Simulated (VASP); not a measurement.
## TaS2: single point with PBE+D3(BJ)

The system is TaS2, a slab with vacuum.

```
S Ta
1.0
     3.30152    0.00000    0.00000
    -1.65076    2.85920    0.00000
     0.00000    0.00000   25.92000
S Ta
2 1
Direct
  0.66667 0.33333 0.29877
  0.66667 0.33333 0.41985
  0.33333 0.66667 0.35937
```

```yaml
Program: VASP 6.6.1
Task: single point
Functional: PBE
Dispersion: D3(BJ)
Potentials_or_basis: VASP PAW PBE potentials, release 64 (S, Ta_pv)
Cutoff: 400 eV
k_mesh: 12 × 12 × 1
Occupations: gaussian, width 0.04 eV
Spin: no spin polarisation
```

The largest force is 0.058 eV/Å, the band gap on the k mesh is zero (an odd number of electrons rules out a gap without spin polarisation) and the dispersion energy per atom is -0.290 eV.

Forces on the atoms (eV/Å):
```
S    0.000  0.000 -0.021
S    0.000  0.000  0.058
Ta   0.000  0.000 -0.037
```

Levels at points of the mesh, in eV from the Fermi level:
```
           k point  band 7  band 8  band 9  band 10  band 11  band 12  band 13  band 14  band 15  band 16
(0.00, 0.00, 0.00)   -2.37   -2.37   -1.61    -1.22    -1.22     0.96     3.35     3.35     3.41     3.41
(0.50, 0.00, 0.00)   -4.44   -3.83   -2.88    -1.61    -1.17    -0.28     3.77     4.14     4.52     5.34
```

Run time: 2 min on 1 thread of Intel(R) Xeon(R) Processor (Emerald Rapids), on a shared host, peak memory 0.33 GiB.

Caveat: spin-orbit coupling is left out, which moves the levels of the heavy elements; an odd number of electrons without spin polarisation forces a metal; a magnetic or distorted state may lie lower.
